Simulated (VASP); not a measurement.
A run of VASP 6.6.1 is set up as follows.

INCAR

```
SYSTEM = Be
  PREC = Accurate
  ENCUT = 520
  EDIFF = 1E-6
  ISMEAR = 1
  SIGMA = 0.15
  LREAL = .FALSE.
  LASPH = .TRUE.
  NELM = 120
  ALGO = Normal
  ISIF = 2
  LWAVE = .FALSE.
  LCHARG = .FALSE.
  GGA = PE
  NBANDS = 12
  GGA_COMPAT = .FALSE.
```

Contents of KPOINTS:

```
regular mesh
0
G
  5 5 4
  0 0 0
```

File POSCAR:

```
Be
1.0
    3.2002440000      0.4628620000      0.4975110000
    0.4740220000      3.3035090000      0.3951000000
    0.1715420000     -0.0768090000      3.6761310000
Be
4
Direct
    0.4287183647      0.8347474451      0.2099251039
    0.8676986433      0.2678605555      0.1105141995
    0.8468023899      0.8163894474      0.6556072201
    0.4306788509      0.4178316197      0.7224074064
```

Potentials or basis: VASP PAW PBE potentials, release 64 (Be).

Command:

```console
$ cat potpaw_PBE.64/Be/POTCAR > POTCAR
$ mpirun -np 1 vasp_std > vasp.out
```

(1) Estimate the pressure.

(2) Estimate the largest force.

(3) Predict the band gap on the k mesh.

Results:

(1) -0.8 GPa.

(2) 0.698 eV/Å.

(3) zero (bands 4 and 5 overlap by 3.73 eV).

Caveat: the k points lie up to 0.44 Å⁻¹ apart, too coarse for converged energies and pressures of a metal.

Time and hardware: the PBE single point behind this (4 atoms in its input) took 12 s on one MPI rank of Intel Xeon 8259CL. The host was shared with other jobs.
